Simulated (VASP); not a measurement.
# Nb in VASP: single point with PBEsol

Aim: the single point of Nb with PBEsol.

All numbers are computed with VASP 6.6.1; they aren't measurements. Logs are shortened: lines on timing, memory, paths and dates and some standing lists are left out, and cuts for length are marked.

## Step 1: The cell of the first run

The cell holds a sublattice, 1 atom: a = 3.934 Å, b = 3.934 Å, c = 3.934 Å, α = 90.00°, β = 90.00°, γ = 90.00°.

## Step 2: Single point, PBEsol

INCAR

```
SYSTEM = Nb
PREC = Accurate ; ENCUT = 400
EDIFF = 1E-6 ; ISMEAR = 0
SIGMA = 0.1 ; LREAL = .FALSE.
LASPH = .TRUE. ; NELM = 120
ALGO = Normal ; ISIF = 2
LWAVE = .FALSE. ; LCHARG = .TRUE.
GGA = PS ; LELF = .TRUE.
LVHAR = .TRUE. ; NBANDS = 12
GGA_COMPAT = .FALSE.
```

KPOINTS

```
regular mesh
0
G
  8 8 8
  0 0 0
```

POSCAR

```
Nb
1.0
    3.9340000000      0.0000000000      0.0000000000
    0.0000000000      3.9340000000      0.0000000000
    0.0000000000      0.0000000000      3.9340000000
Nb
1
Direct
    0.0000000000      0.0000000000      0.0000000000
```

Potentials or basis: VASP PAW PBE potentials, release 64 (Nb_sv).

Started as:

```bash
$ cat potpaw_PBE.64/Nb_sv/POTCAR > POTCAR
$ mpirun -np 1 vasp_std > vasp.out
```

OUTCAR:

```text
SYSTEM = Nb
   PREC = Accurate
   ENCUT = 400
   EDIFF = 1E-6
   ISMEAR = 0
   LREAL = .FALSE.
   LASPH = .TRUE.
   NELM = 120
   ISIF = 2
   GGA = PS

 ion  position               nearest neighbor table
   1  0.000  0.000  0.000-

  LATTYP: Found a simple cubic cell.
 ALAT       =     3.9340000000

  Lattice vectors:

 A1 = (   3.9340000000,   0.0000000000,   0.0000000000)
 A2 = (   0.0000000000,   3.9340000000,   0.0000000000)
 A3 = (   0.0000000000,   0.0000000000,   3.9340000000)

Analysis of symmetry for initial positions (statically):
=====================================================================
 Subroutine PRICEL returns:
 Original cell was already a primitive cell.

 Routine SETGRP: Setting up the symmetry group for a
 simple cubic supercell.

 Subroutine GETGRP returns: Found 48 space group operations
 (whereof 48 operations were pure point group operations)
 out of a pool of 48 trial point group operations.

The static configuration has the point symmetry O_h .

Analysis of symmetry for dynamics (positions and initial velocities):
=====================================================================
 Subroutine PRICEL returns:
 Original cell was already a primitive cell.

 Routine SETGRP: Setting up the symmetry group for a
 simple cubic supercell.

 Subroutine GETGRP returns: Found 48 space group operations
 (whereof 48 operations were pure point group operations)
 out of a pool of 48 trial point group operations.

The dynamic configuration has the point symmetry O_h .

 Subroutine INISYM returns: Found 48 space group operations
 (whereof 48 operations are pure point group operations),
 and found     1 'primitive' translations

----------------------------------------------------------------------------------------

                                     Primitive cell

  volume of cell :      60.8840

  direct lattice vectors                    reciprocal lattice vectors
     3.934000000  0.000000000  0.000000000     0.254194204  0.000000000  0.000000000
     0.000000000  3.934000000  0.000000000     0.000000000  0.254194204  0.000000000
     0.000000000  0.000000000  3.934000000     0.000000000  0.000000000  0.254194204

  length of vectors
     3.934000000  3.934000000  3.934000000     0.254194204  0.254194204  0.254194204

  position of ions in fractional coordinates (direct lattice)
     0.000000000  0.000000000  0.000000000

  ion indices of the primitive-cell ions
   primitive index   ion index
                 1           1

----------------------------------------------------------------------------------------

 KPOINTS: regular mesh

Automatic generation of k-mesh.
 Grid dimensions read from file:
 generate k-points for:    8    8    8

 Generating k-lattice:

  Cartesian coordinates                     Fractional coordinates (reciprocal lattice)
     0.031774276  0.000000000  0.000000000     0.125000000  0.000000000  0.000000000
     0.000000000  0.031774276  0.000000000     0.000000000  0.125000000  0.000000000
     0.000000000  0.000000000  0.031774276     0.000000000  0.000000000  0.125000000

  Length of vectors
     0.031774276  0.031774276  0.031774276

  Shift w.r.t. Gamma in fractional coordinates (k-lattice)
     0.000000000  0.000000000  0.000000000

 Subroutine IBZKPT returns following result:
 ===========================================

 Found     35 irreducible k-points:

 Following reciprocal coordinates:
            Coordinates               Weight
  0.000000  0.000000  0.000000      1.000000
  0.125000  0.000000  0.000000      6.000000
  0.250000  0.000000  0.000000      6.000000
  0.375000  0.000000  0.000000      6.000000
  0.500000  0.000000  0.000000      3.000000
  0.125000  0.125000  0.000000     12.000000
[... 16 lines left out ...]
  0.375000  0.375000  0.125000     24.000000
  0.500000  0.375000  0.125000     24.000000
 [... further k-points ...]
   k-points           NKPTS =     35   k-points in BZ     NKDIM =     35   number of bands    NBANDS=     12
   number of dos      NEDOS =    301   number of ions     NIONS =      1
   total plane-waves  NPLWV =  21952
   dimension x,y,z NGX =    28 NGY =   28 NGZ =   28
   dimension x,y,z NGXF=    56 NGYF=   56 NGZF=   56
   ions per type =               1
   NGX,Y,Z   is equivalent  to a cutoff of  11.83, 11.83, 11.83 a.u.
   NGXF,Y,Z  is equivalent  to a cutoff of  23.66, 23.66, 23.66 a.u.
 SYSTEM =  Nb
   PREC   = accura    normal or accurate (medium, high low for compatibility)
   ISTART =      0    job   : 0-new  1-cont  2-samecut
   ICHARG =      2    charge: 1-file 2-atom 10-const
   ISPIN  =      1    spin polarized calculation?
   LNONCOLLINEAR =      F non collinear calculations
   LSORBIT =      F    spin-orbit coupling
   LASPH  =      T    aspherical Exc in radial PAW
   ENCUT  =  400.0 eV  29.40 Ry    5.42 a.u.   6.42  6.42  6.42*2*pi/ulx,y,z
   NELM   =    120;   NELMIN=  2; NELMDL= -5     # of ELM steps
   EDIFF  = 0.1E-05   stopping-criterion for ELM
   LREAL  =      F    real-space projection
   EDIFFG = 0.1E-04   stopping-criterion for IOM
   NSW    =      0    number of steps for IOM
   IBRION =     -1    ionic relax: 0-MD 1-quasi-New 2-CG
   NFREE  =      0    steps in history (QN), initial steepest desc. (CG)
   ISIF   =      2    stress and relaxation
   ISYM   =      2    0-nonsym 1-usesym 2-fastsym
   POTIM  = 0.5000    time-step for ionic-motion
   TEBEG  =    0.0;   TEEND  =   0.0 temperature during run
   PSTRESS=    0.0 pullay stress
   NELECT =      13.0000    total number of electrons
   NUPDOWN=      -1.0000    fix difference up-down
   EMIN   =  10.00;   EMAX   =-10.00  energy-range for DOS
   EFERMI =   0.00;   METHOD = LEGACY
   ISMEAR =     0;   SIGMA  =   0.10  broadening in eV -4-tet -1-fermi 0-gaus
   EFERMI_NEDOS =   21; number of points for ismear=-14 and -15
   IALGO  =     38    algorithm
   IMIX   =      4    mixing-type and parameters
     AMIX     =   0.40;   BMIX     =  1.00
     AMIX_MAG =   1.60;   BMIX_MAG =  1.00
  volume/ion in A,a.u.               =      60.88       410.87
  Fermi-wavevector in a.u.,A,eV,Ry     =   0.978487  1.849072 13.026711  0.957436
  Thomas-Fermi vector in A             =   2.109266
   LORBIT       =      0    0 simple, 1 ext, 2 COOP (PROOUT), +10 PAW based schemes
   GGA     = PS    functional components
   LHFCALC =     F    Hartree Fock is set to
   AEXX    =    0.0000 exact exchange contribution
   IVDW    =     0    specifies the selected vdW correction
   LEPSILON=     F    determine dielectric tensor
   LRPA    =     F    only Hartree local field effects (RPA)
 non-spin polarized calculation
 Gauss-broadening in eV      SIGMA  =   0.10
  energy-cutoff  :      400.00
  volume of cell :       60.88
 maximum number of plane-waves:      1141
 NGX is ok and might be reduce to    28

 number of electron      13.0000005 magnetization

 Free energy of the ion-electron system (eV)
  ---------------------------------------------------
  ext. energy  EPLUGINS =         0.00000000
  ---------------------------------------------------
  free energy    TOTEN  =        -4.70824424 eV

  energy without entropy =       -4.67044472  energy(sigma->0) =       -4.68934448

 E-fermi :   0.7451     XC(G=0):  -7.3269

 val. band max:        0.7425965626   @ k =   0.5000   0.2500   0.1250
 cond. band min:       0.7453680995   @ k =   0.3750   0.2500   0.2500
 fundamental gap:      0.0027715369
 Fermi energy:         0.7451094181

 k-point     1 :       0.0000    0.0000    0.0000
  band No.  band energies     occupation
      1     -55.0648      2.00000
      2     -31.0457      2.00000
      3     -31.0457      2.00000
      4     -31.0457      2.00000
      5      -2.0786      2.00000
      6       0.0659      2.00000
      7       0.0659      2.00000
      8       1.7017      0.00000
      9       1.7017      0.00000
     10       1.7017      0.00000
     11       8.0525      0.00000
     12       8.0525      0.00000

 k-point     2 :       0.1250    0.0000    0.0000
  band No.  band energies     occupation
      1     -55.0646      2.00000
      2     -31.0499      2.00000
      3     -31.0452      2.00000
      4     -31.0452      2.00000
      5      -1.9140      2.00000
      6       0.0904      2.00000
      7       0.1577      2.00000
      8       1.6146      0.00000
      9       1.6146      0.00000
     10       1.7090      0.00000
     11       6.8524      0.00000
     12       8.3008      0.00000

 k-point     3 :       0.2500    0.0000    0.0000
  band No.  band energies     occupation
      1     -55.0641      2.00000
      2     -31.0605      2.00000
      3     -31.0445      2.00000
      4     -31.0445      2.00000
      5      -1.4698      2.00000
      6       0.1504      2.00000
      7       0.4248      1.99999
      8       1.4191      0.00000
      9       1.4191      0.00000
     10       1.7258      0.00000
     11       5.0718      0.00000
     12       8.9525      0.00000
[... 286 lines left out ...]
 k-point    23 :       0.3750    0.3750    0.1250
  band No.  band energies     occupation
      1     -55.0624      2.00000
      2     -31.0685      2.00000
      3     -31.0684      2.00000
      4     -31.0462      2.00000
      5       0.0929      2.00000
      6       0.3302      2.00000
      7       1.0989      0.00000
      8       1.1028      0.00000
      9       1.5232      0.00000
     10       1.8644      0.00000
     11       4.2952      0.00000
     12       5.3693      0.00000

 k-point    24 :       0.5000    0.3750    0.1250
  band No.  band energies     occupation
      1     -55.0622      2.00000
      2     -31.0727      2.00000
      3     -31.0681      2.00000
      4     -31.0459      2.00000
      5       0.1683      2.00000
      6       0.2895      2.00000
      7       1.0479      0.00002
      8       1.1177      0.00000
      9       1.6374      0.00000
     10       2.9010      0.00000
     11       3.1643      0.00000
     12       5.3721      0.00000

 [... further k-points ...]

------------------------ aborting loop because EDIFF is reached ----------------------------------------

  FORCE on cell =-STRESS in cart. coord.  units (eV):
  Direction    XX          YY          ZZ          XY          YZ          ZX
  --------------------------------------------------------------------------------------
  -------------------------------------------------------------------------------------
  Total       -5.3015204     -5.3015204     -5.3015204      0.0000000      0.0000000     -0.0000000
  in kB     -139.5108401   -139.5108401   -139.5108401      0.0000000      0.0000000     -0.0000000
  external PRESSURE =    -139.5108401 kB  Pullay stress =       0.0000000 kB

 VOLUME and BASIS-vectors are now :
 -----------------------------------------------------------------------------
  energy-cutoff  :      400.00
  volume of cell :       60.88
      direct lattice vectors                 reciprocal lattice vectors
     3.934000000  0.000000000  0.000000000     0.254194204  0.000000000  0.000000000
     0.000000000  3.934000000  0.000000000     0.000000000  0.254194204  0.000000000
     0.000000000  0.000000000  3.934000000     0.000000000  0.000000000  0.254194204

 POSITION                                       TOTAL-FORCE (eV/Angst)
 -----------------------------------------------------------------------------------
      0.00000      0.00000      0.00000         0.000000      0.000000      0.000000
 -----------------------------------------------------------------------------------
    total drift:                               -0.000000     -0.000000     -0.000000

  FREE ENERGIE OF THE ION-ELECTRON SYSTEM (eV)
  ---------------------------------------------------
  free  energy   TOTEN  =        -4.7082442372 eV

  energy  without entropy=       -4.6704447243  energy(sigma->0) =       -4.68934448
```

Run time: 10 s. Hardware: 1 thread of Intel Xeon (Emerald Rapids), shared host; peak memory 0.16 GiB.

Results:

```yaml
Free_energy: -4.7082 eV
Pressure: -14.0 GPa
Band_gap_on_the_k_mesh: zero (an odd number of electrons rules out a gap without spin polarisation)
```

Caveat: the PAW data sets were made with another functional, which shifts forces and pressure a little.
